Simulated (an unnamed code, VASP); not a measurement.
# Two plane-wave programs on ReH4NO4

```
CELL_PARAMETERS angstrom
-3.00046 3.00046 6.22330
3.00046 -3.00046 6.22330
3.00046 3.00046 -6.22330
ATOMIC_POSITIONS crystal
Re 0.25000 0.75000 0.50000
Re 0.50000 0.50000 0.00000
H 0.66765 0.25421 0.32332
H 0.00421 0.18088 0.08656
H 0.93088 0.34432 0.67668
H 0.09432 0.91765 0.91344
H 0.08235 0.99579 0.17668
H 0.74579 0.06912 0.41344
H 0.81912 0.90568 0.82332
H 0.65568 0.33235 0.58656
N 0.75000 0.25000 0.50000
N 0.00000 0.00000 0.00000
O 0.28911 0.87540 0.82499
O 0.62540 0.30041 0.08629
O 0.05041 0.46412 0.17501
O 0.21412 0.53911 0.91371
O 0.46089 0.37460 0.67501
O 0.12460 0.94959 0.41371
O 0.69959 0.78588 0.32499
O 0.53588 0.71089 0.58629
```

Alike in both runs: task electric field gradients; functional r2SCAN; k mesh 5 × 5 × 5; occupations fermi-dirac, width 0.02 eV; no spin polarisation.

|  | VASP | unnamed code |
| --- | --- | --- |
| version | VASP 6.6.1 | unnamed code |
| potentials or method | VASP PAW PBE potentials, release 64 (Re, H, N, O) | plane-wave PAW, scalar-relativistic |
| plane-wave cutoff (eV) | 520 | 500 |
| valence electrons in the cell | 80 | 96 |

```csv
,VASP,unnamed code,unnamed code less VASP
gap on the k mesh at the Fermi level (eV),4.51,4.58,+0.068
pressure (GPa),-0.6,-2.7,-2.10
"traceless stress, the component that is largest in VASP (GPa)",-0.42,-0.38,+0.043
rms of the force components (eV/Å),0.109,0.283,+0.1735
size of Vzz on the site where it differs most (V/Å²),14.8,9.0,-5.83
```

VASP's potentials were made for PBE, not for r2SCAN. Atom by atom the forces differ by 0.252 eV/Å (rms over components). One of these differences is far larger than is usual between the two programs; its cause wasn't traced. VASP's potentials hold 80 valence electrons a cell and the unnamed code's 96, so a difference there can come from the potentials and not from the codes.

Neither program's run includes spin-orbit coupling.

Run times:

|  | VASP | unnamed code |
| --- | --- | --- |
| wall time | not given | 51 s |
| run on | 1 core | 1 thread |
| processor | Intel Xeon Platinum 8259CL (Skylake/Cascade Lake) | Arm Neoverse V2 |
| launch command | `mpirun -np 1 vasp_std > vasp.out` | `dft run input.yaml --threads 1 --pin off --max-ram 2560MiB --backend cpu --events-out ev --progress --plain --runs-dir out` |

Each run was timed once on a host shared with other jobs, which can slow it. A run may also have computed things that aren't shown. The unnamed code was a development build.
